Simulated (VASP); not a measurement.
Set up this calculation in VASP 6.6.1, as the native input.

```yaml
Task: single point
Functional: PBE
Potentials_or_basis: VASP PAW PBE potentials, release 64 (Hf_pv)
Cutoff: 520 eV
k_mesh: 10 × 10 × 1
Occupations: fermi-dirac, width 0.05 eV
Spin: no spin polarisation
Dipole_correction: no
Further_INCAR_settings: ALGO = Normal; EDIFF = 1e-06; NBANDS = 11
```

The structure of Hf lies in POSCAR:

```
Hf
1.0
    2.7787600000      0.0000000000      0.0000000000
    0.0000000000      2.7787600000      0.0000000000
    0.0000000000      0.0000000000     23.8000000000
Hf
1
Direct
    0.0000000000      0.0000000000      0.2941200000
```

These files were run (other wordings do the same):

INCAR

```
  ALGO = Normal
  EDIFF = 1E-6
  ENCUT = 520
  GGA = PE
  ISIF = 2
  ISMEAR = -1
  LASPH = T
  LCHARG = F
  LREAL = F
  LWAVE = F
  NBANDS = 11
  NELM = 60
  PREC = Accurate
  SIGMA = 0.05
```

KPOINTS

```
k-points
0
Gamma
  10 10 1
```

Potentials or basis: VASP PAW PBE potentials, release 64 (Hf_pv).

The run is started by

```bash
$ cat potpaw_PBE.64/Hf_pv/POTCAR > POTCAR
$ mpirun -np 1 vasp_std > vasp.out
```

It gave:

```yaml
Band_gap_on_the_k_mesh: zero (band 5 reaches -2.67 eV, above the bottom of band 6 at -3.43 eV)
```

Caveat: spin-orbit coupling is left out, which moves the levels of the heavy elements.

Wall time 23 s on 1 thread of Intel(R) Xeon(R) 6975P-C (Granite Rapids), on a shared host, peak memory 0.29 GiB.
